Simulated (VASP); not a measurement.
# Mg9O8 (a cell with a defect) in VASP: notebook, part 2 of 2

VASP 6.6.1. The steps go on from the part before.

## Step 4: Single point, PBE+D3(BJ)

INCAR reads:

```
SYSTEM = Mg9O8
PREC = Accurate ; ENCUT = 520
EDIFF = 1E-6 ; ISMEAR = 0
SIGMA = 0.02 ; LREAL = .False.
LASPH = .True. ; NELM = 120
ALGO = Normal ; ISIF = 2
LWAVE = .False. ; LCHARG = .False.
GGA = PE ; IVDW = 12
NBANDS = 47 ; GGA_COMPAT = .False.
```

KPOINTS reads:

```
regular mesh
0
Gamma
  2 2 2
  0 0 0
```

POSCAR reads:

```
Mg9O8
1.0
    0.0000000000      3.8760000000      3.8760000000
    3.8760000000      0.0000000000      3.8760000000
    3.8760000000      3.8760000000      0.0000000000
Mg O
9 8
Direct
    0.0146093911      0.0049602683     -0.0097458720
   -0.0080366357      0.0274264706      0.4846390609
   -0.0082932147      0.4872452270      0.0277797988
   -0.0265030960      0.4489530444      0.4524264706
    0.5294934211     -0.0090202528      0.0010241228
    0.4881989164      0.0154891641      0.5026124871
    0.4934013158      0.5017689628      0.0070078689
    0.5439068627      0.4868895769      0.4850348297
    0.1213464912      0.5832807018      0.5904220846
    0.2725848813      0.2303348813      0.2253593911
    0.2874334365      0.2218165635      0.7904329205
    0.2759295666      0.7842698658      0.2209218266
    0.2468737100      0.7425476006      0.7404944530
    0.7522628999      0.2453766770      0.2423998968
    0.7432073013      0.2410909443      0.7663461042
    0.7499536894      0.7681941434      0.2425558566
    0.7384220846      0.7613900929      0.7570892673
```

Potentials or basis: VASP PAW PBE potentials, release 64 (Mg, O).

Launch:

```
cat potpaw_PBE.64/Mg/POTCAR potpaw_PBE.64/O/POTCAR > POTCAR
mpirun -np 1 vasp_std > vasp.out
```

OUTCAR:

```text
SYSTEM = Mg9O8
   PREC = Accurate
   ENCUT = 520
   EDIFF = 1E-6
   ISMEAR = 0
   LREAL = .False.
   LASPH = .True.
   NELM = 120
   ISIF = 2
   GGA = PE
   IVDW = 12
 IVDW          = 12

 ion  position               nearest neighbor table
   1  0.015  0.005  0.990-  14 1.91  12 1.91  11 1.92  15 1.93  16 1.95  13 1.99   6 2.64   5 2.67
                             3 2.69   7 2.69   2 2.71   4 2.76   2 2.77   7 2.79   3 2.80   5 2.81
   2  0.992  0.027  0.485-  14 1.87  10 1.89  15 1.93  12 1.97  13 1.99   9 2.01  17 2.02   4 2.18
                             8 2.49   3 2.51   5 2.69   1 2.71   6 2.74   6 2.75   1 2.77   5 2.81
   3  0.992  0.487  0.028-  10 1.87  14 1.87  16 1.93  11 1.97   9 1.98  13 1.99  17 2.03   4 2.18
                             8 2.48   2 2.51   5 2.65   1 2.69   7 2.73   7 2.75   1 2.80   5 2.84
   4  0.973  0.449  0.452-  16 1.77  15 1.78  10 1.78   9 1.88   8 2.18   2 2.18   3 2.18  17 2.43
                            12 2.52  11 2.59   6 2.66   7 2.71   1 2.76   1 2.86   7 2.89   6 2.94
   5  0.529  0.991  0.001-  11 1.76  12 1.79  16 1.79  15 1.80  10 1.80  17 1.84   3 2.65   1 2.67
                             2 2.69   8 2.71   6 2.71   7 2.72   7 2.77   8 2.77   6 2.78   2 2.81
   6  0.488  0.015  0.503-  14 1.92  10 1.93  11 1.94  17 1.96  16 1.97  13 2.00   1 2.64   4 2.66
                             7 2.69   8 2.70   5 2.71   2 2.74   2 2.75   5 2.78   7 2.79   8 2.80
   7  0.493  0.502  0.007-  14 1.92  10 1.92  12 1.94  15 1.94  17 1.96  13 1.99   6 2.69   1 2.69
                             4 2.71   5 2.72   8 2.73   3 2.73   3 2.75   5 2.77   8 2.77   6 2.79
   8  0.544  0.487  0.485-  15 1.88  14 1.89  16 1.90   9 1.93  13 1.99  11 2.04  12 2.07   4 2.18
                             3 2.48   2 2.49   6 2.70   5 2.71   7 2.73   7 2.77   5 2.77   6 2.80
   9  0.121  0.583  0.590-  11 1.73  12 1.74  17 1.77   4 1.88   8 1.93  13 1.95   3 1.98   2 2.01
                             6 2.87   7 2.93   1 2.97   1 3.08   7 3.15   6 3.19   5 3.31   5 3.33
  10  0.273  0.230  0.225-   4 1.78   5 1.80   3 1.87   2 1.89   7 1.92   6 1.93
  11  0.287  0.222  0.790-   9 1.73   5 1.76   1 1.92   6 1.94   3 1.97   8 2.04   4 2.59
  12  0.276  0.784  0.221-   9 1.74   5 1.79   1 1.91   7 1.94   2 1.97   8 2.07   4 2.52
  13  0.247  0.743  0.740-   9 1.95   2 1.99   3 1.99   1 1.99   7 1.99   8 1.99   6 2.00
  14  0.752  0.245  0.242-   3 1.87   2 1.87   8 1.89   1 1.91   7 1.92   6 1.92
  15  0.743  0.241  0.766-   4 1.78   5 1.80   8 1.88   1 1.93   2 1.93   7 1.94
  16  0.750  0.768  0.243-   4 1.77   5 1.79   8 1.90   3 1.93   1 1.95   6 1.97
  17  0.738  0.761  0.757-   9 1.77   5 1.84   6 1.96   7 1.96   2 2.02   3 2.03   4 2.43

  LATTYP: Found a face centered cubic cell.
 ALAT       =     7.7520000000

  Lattice vectors:

 A1 = (   0.0000000000,   3.8760000000,   3.8760000000)
 A2 = (   3.8760000000,   0.0000000000,   3.8760000000)
 A3 = (   3.8760000000,   3.8760000000,   0.0000000000)

Analysis of symmetry for initial positions (statically):
=====================================================================
 Subroutine PRICEL returns:
 Original cell was already a primitive cell.

 Routine SETGRP: Setting up the symmetry group for a
 face centered cubic supercell.

 Subroutine GETGRP returns: Found  1 space group operations
 (whereof  1 operations were pure point group operations)
 out of a pool of 48 trial point group operations.

The static configuration has the point symmetry C_1 .

Analysis of symmetry for dynamics (positions and initial velocities):
=====================================================================
 Subroutine PRICEL returns:
 Original cell was already a primitive cell.

 Routine SETGRP: Setting up the symmetry group for a
 face centered cubic supercell.

 Subroutine GETGRP returns: Found  1 space group operations
 (whereof  1 operations were pure point group operations)
 out of a pool of 48 trial point group operations.
[... 103 lines left out ...]
   NGXF,Y,Z  is equivalent  to a cutoff of  25.48, 25.48, 25.48 a.u.
 SYSTEM =  Mg9O8
   PREC   = accura    normal or accurate (medium, high low for compatibility)
   ISTART =      0    job   : 0-new  1-cont  2-samecut
   ICHARG =      2    charge: 1-file 2-atom 10-const
   ISPIN  =      1    spin polarized calculation?
   LNONCOLLINEAR =      F non collinear calculations
   LSORBIT =      F    spin-orbit coupling
   LASPH  =      T    aspherical Exc in radial PAW
   ENCUT  =  520.0 eV  38.22 Ry    6.18 a.u.  10.19 10.19 10.19*2*pi/ulx,y,z
   NELM   =    120;   NELMIN=  2; NELMDL= -5     # of ELM steps
   EDIFF  = 0.1E-05   stopping-criterion for ELM
   LREAL  =      F    real-space projection
   EDIFFG = 0.1E-04   stopping-criterion for IOM
   NSW    =      0    number of steps for IOM
   IBRION =     -1    ionic relax: 0-MD 1-quasi-New 2-CG
   NFREE  =      0    steps in history (QN), initial steepest desc. (CG)
   ISIF   =      2    stress and relaxation
   ISYM   =      2    0-nonsym 1-usesym 2-fastsym
   POTIM  = 0.5000    time-step for ionic-motion
   TEBEG  =    0.0;   TEEND  =   0.0 temperature during run
   PSTRESS=    0.0 pullay stress
   NELECT =      66.0000    total number of electrons
   NUPDOWN=      -1.0000    fix difference up-down
   EMIN   =  10.00;   EMAX   =-10.00  energy-range for DOS
   EFERMI =   0.00;   METHOD = LEGACY
   ISMEAR =     0;   SIGMA  =   0.02  broadening in eV -4-tet -1-fermi 0-gaus
   EFERMI_NEDOS =   21; number of points for ismear=-14 and -15
   IALGO  =     38    algorithm
   IMIX   =      4    mixing-type and parameters
     AMIX     =   0.40;   BMIX     =  1.00
     AMIX_MAG =   1.60;   BMIX_MAG =  1.00
  volume/ion in A,a.u.               =       6.85        46.23
  Fermi-wavevector in a.u.,A,eV,Ry     =   1.354760  2.560125 24.971789  1.835375
  Thomas-Fermi vector in A             =   2.481905
   LORBIT       =      0    0 simple, 1 ext, 2 COOP (PROOUT), +10 PAW based schemes
   GGA     = PE    functional components
   LHFCALC =     F    Hartree Fock is set to
   AEXX    =    0.0000 exact exchange contribution
   IVDW    =    12    specifies the selected vdW correction
   LEPSILON=     F    determine dielectric tensor
   LRPA    =     F    only Hartree local field effects (RPA)
 non-spin polarized calculation
 Gauss-broadening in eV      SIGMA  =   0.02
  energy-cutoff  :      520.00
  volume of cell :      116.46
 maximum number of plane-waves:      3142
 NGX is ok and might be reduce to    42

 number of electron      66.0000000 magnetization

 Free energy of the ion-electron system (eV)
  ---------------------------------------------------
  ext. energy  EPLUGINS =         0.00000000
  ---------------------------------------------------
  free energy    TOTEN  =       -64.49328960 eV

  energy without entropy =      -64.49094976  energy(sigma->0) =      -64.49211968

 E-fermi :  14.2036     XC(G=0): -12.7007

 val. band max:       14.1949100089   @ k =   0.0000   0.5000   0.5000
 cond. band min:      14.2122311064   @ k =   0.5000   0.0000   0.5000
 fundamental gap:      0.0173210975
 Fermi energy:        14.2035724142

 k-point     1 :       0.0000    0.0000    0.0000
  band No.  band energies     occupation
      1     -13.0123      2.00000
      2     -11.3106      2.00000
      3     -10.9701      2.00000
      4     -10.8841      2.00000
      5     -10.8130      2.00000
      6     -10.6597      2.00000
[... 373 lines left out ...]
     44      19.2829      0.00000
     45      19.5608      0.00000
 [bands above 45 left out]

------------------------ aborting loop because EDIFF is reached ----------------------------------------

 Edisp (eV)   -7.31642

 E8    (eV) :    -2.9106

  FORCE on cell =-STRESS in cart. coord.  units (eV):
  Direction    XX          YY          ZZ          XY          YZ          ZX
  --------------------------------------------------------------------------------------
  -------------------------------------------------------------------------------------
  Total      90.93769   100.59505    95.98800     3.99143     3.05424     2.96835
  in kB    1251.04574  1383.90383  1320.52383    54.91080    42.01775    40.83610
  external pressure =     1318.49 kB  Pullay stress =        0.00 kB

 VOLUME and BASIS-vectors are now :
 -----------------------------------------------------------------------------
  energy-cutoff  :      520.00
  volume of cell :      116.46
      direct lattice vectors                 reciprocal lattice vectors
     0.000000000  3.876000000  3.876000000    -0.128998968  0.128998968  0.128998968
     3.876000000  0.000000000  3.876000000     0.128998968 -0.128998968  0.128998968
     3.876000000  3.876000000  0.000000000     0.128998968  0.128998968 -0.128998968

 POSITION                                       TOTAL-FORCE (eV/Angst)
 -----------------------------------------------------------------------------------
      3.85745      3.89485      0.07585         0.016119     -0.042184      0.028376
      1.98477      5.72331      3.95116        -0.027213     -0.021830     -0.005667
      1.99624      3.95153      5.73242        -0.051254     -0.022497      0.002674
      3.49375      5.52688      5.51342         0.183530      0.295554      0.255914
      3.84501      2.05629      5.89335         0.018093      0.043233     -0.009760
      2.00816      3.84038      1.95230        -0.000747     -0.012346      0.020464
[... 9 lines left out ...]
      3.91767      3.84697      5.88434         0.041727     -0.000078      0.035497
      5.88563      5.79660      5.81327         0.053135     -0.059352     -0.038581
 -----------------------------------------------------------------------------------
    total drift:                               -0.000379     -0.000357     -0.000602

  FREE ENERGIE OF THE ION-ELECTRON SYSTEM (eV)
  ---------------------------------------------------
  free  energy   TOTEN  =       -71.8097140228 eV

  energy  without entropy=      -71.8073741790  energy(sigma->0) =      -71.80854410
```

Run time: 89 s. Hardware: 1 thread of Intel Xeon 8481C, shared host; peak memory 0.27 GiB.

What came out:

| Property | Result |
| --- | --- |
| Free energy | -71.8097 eV |
| Pressure | 131.8 GPa |
| Largest force | 0.432 eV/Å |
| Band gap on the k mesh | zero (bands 33 and 34 overlap by 0.52 eV) |
| Dispersion energy per atom | -0.430 eV |

Forces on the atoms (eV/Å):
```
Mg   0.016 -0.042  0.028
Mg  -0.027 -0.022 -0.006
Mg  -0.051 -0.022  0.003
Mg   0.184  0.296  0.256
Mg   0.018  0.043 -0.010
Mg  -0.001 -0.012  0.020
Mg  -0.040  0.011 -0.006
Mg   0.020 -0.112 -0.110
Mg  -0.040 -0.037 -0.094
O   -0.063  0.026  0.035
O   -0.040  0.046 -0.015
O   -0.056 -0.074 -0.027
O    0.001 -0.009 -0.002
O   -0.034 -0.025 -0.017
O    0.019 -0.006 -0.053
O    0.042  0.000  0.035
O    0.053 -0.059 -0.039
```

Caveat: the k points lie up to 0.70 Å⁻¹ apart, too coarse for converged energies and pressures of a metal.

## Step 5: Overview

```csv
cell,gap on the mesh (eV),pressure (GPa),largest force (eV/Å)
"as given, atomic positions A",none,130.9,0.83
"as given, atomic positions B",none,131.2,0.42
"as given, atomic positions C",none,131.8,0.43
```

Alike in all rows: task single point; level PBE+D3(BJ); potentials or basis VASP PAW PBE potentials, release 64 (Mg, O); no spin polarisation; k mesh 2 × 2 × 2; cutoff (eV) 520; smearing gaussian 0.02 eV.

Caveats: all runs use coarse meshes.

Total energies depend on the potentials used, so only differences within one code and one set of settings carry meaning.

The gap in the log of VASP goes by the Fermi energy; the results here count the filled bands.